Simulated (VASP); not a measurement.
Set up this calculation in VASP 6.6.1, as the native input.

```
Task                   : single point
Functional             : LDA
Potentials or basis    : VASP PAW LDA potentials, release 64 (Be)
Cutoff                 : 600 eV
k mesh                 : 15 × 15 × 15
Occupations            : fermi-dirac, width 0.05 eV
Spin                   : no spin polarisation
Dipole correction      : no
Further INCAR settings : ALGO = Normal; EDIFF = 1e-06; NBANDS = 7
```

The structure of Be lies in POSCAR:

```
Be
1.0
    2.1435829045      0.0000000000      0.0000000000
    0.0000000000      2.1435829045      0.0000000000
    0.0000000000      0.0000000000      2.1435829045
Be
1
Direct
    0.0000000000      0.0000000000      0.0000000000
```

This cell differs from its parent crystal: functional lda, volume scaled by 0.96.

One way to write it, as run:

INCAR

```
PREC = Accurate
ENCUT = 600
EDIFF = 1E-6
ISMEAR = -1
SIGMA = 0.05
LREAL = F
LASPH = T
NELM = 120
ALGO = Normal
ISIF = 2
LWAVE = F
LCHARG = F
NBANDS = 7
GGA_COMPAT = F
```

KPOINTS

```
regular mesh
0
Gamma
  15 15 15
```

Potentials or basis: VASP PAW LDA potentials, release 64 (Be).

The run is started by

```console
$ cat potpaw_LDA.64/Be/POTCAR > POTCAR
$ mpirun -np 1 vasp_std > vasp.out
```

Results of the run:

```
Pressure               : -0.2 GPa
Band gap on the k mesh : zero (band 1 reaches 9.78 eV, above the bottom of band 2 at 3.49 eV)
```

Wall time 9 s on 1 thread of Intel(R) Xeon(R) Platinum 8259CL CPU @ 2.50GHz (Skylake/Cascade Lake), with other jobs on the host, peak memory 0.11 GiB.
